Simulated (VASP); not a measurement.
# W4S: relaxation of the atoms with PBE

The system is W4S, a slab with vacuum.

```
W S
1.0
     3.18370    0.00000    0.00000
     0.00000    3.18370    0.00000
     0.00000    0.00000   20.14258
W S
4 1
Direct
  0.50000 0.50000 0.19858
  0.00000 0.00000 0.27761
  0.50000 0.50000 0.35995
  0.00000 0.00000 0.42907
  0.12500 0.50000 0.51581
```

- Program: VASP 6.6.1
- Task: relaxation of the atoms
- Functional: PBE
- Potentials or basis: VASP PAW PBE potentials, release 64 (W_sv, S)
- Cutoff: 520 eV
- k mesh: 8 × 8 × 1
- Occupations: gaussian, width 0.1 eV
- Spin: no spin polarisation
- Dipole correction: yes
- Atoms held fixed (from 0): [0, 1, 2, 3, 4]
- Further INCAR settings: ALGO = Fast; EDIFF = 1e-06; IBRION = 2; EDIFFG = -0.025; NSW = 36

```
Band gap on the k mesh : zero (band 31 reaches 2.15 eV, above the bottom of band 32 at 0.96 eV)
```

Final structure:
```
W S
1.0
     3.18370    0.00000    0.00000
     0.00000    3.18370    0.00000
     0.00000    0.00000   20.14258
W S
4 1
Direct
  0.50000 0.50000 0.19858
  0.00000 0.00000 0.27761
  0.50000 0.50000 0.35995
  0.00000 0.00000 0.42907
  0.12500 0.50000 0.51581
```

Levels at points of the mesh, in eV from the Fermi level:
```tsv
k point	band 29	band 30	band 31	band 32	band 33	band 34
(0.00, 0.00, 0.00)	-0.75	-0.40	-0.20	0.11	0.22	0.75
(0.50, 0.00, 0.00)	-0.87	-0.32	0.09	0.52	0.86	0.97
(0.00, 0.50, 0.00)	-0.61	-0.17	0.20	0.43	1.13	1.22
(0.50, 0.50, 0.00)	-1.10	-0.60	1.03	2.00	2.13	2.25
```

It took 4.2 min on 1 thread of Oxide Virtual Turin-like Processor (shared host), peak memory 0.34 GiB.

Caveat: the relaxation stopped at its first step, so nothing moved; spin-orbit coupling is left out, which moves the levels of the heavy elements.
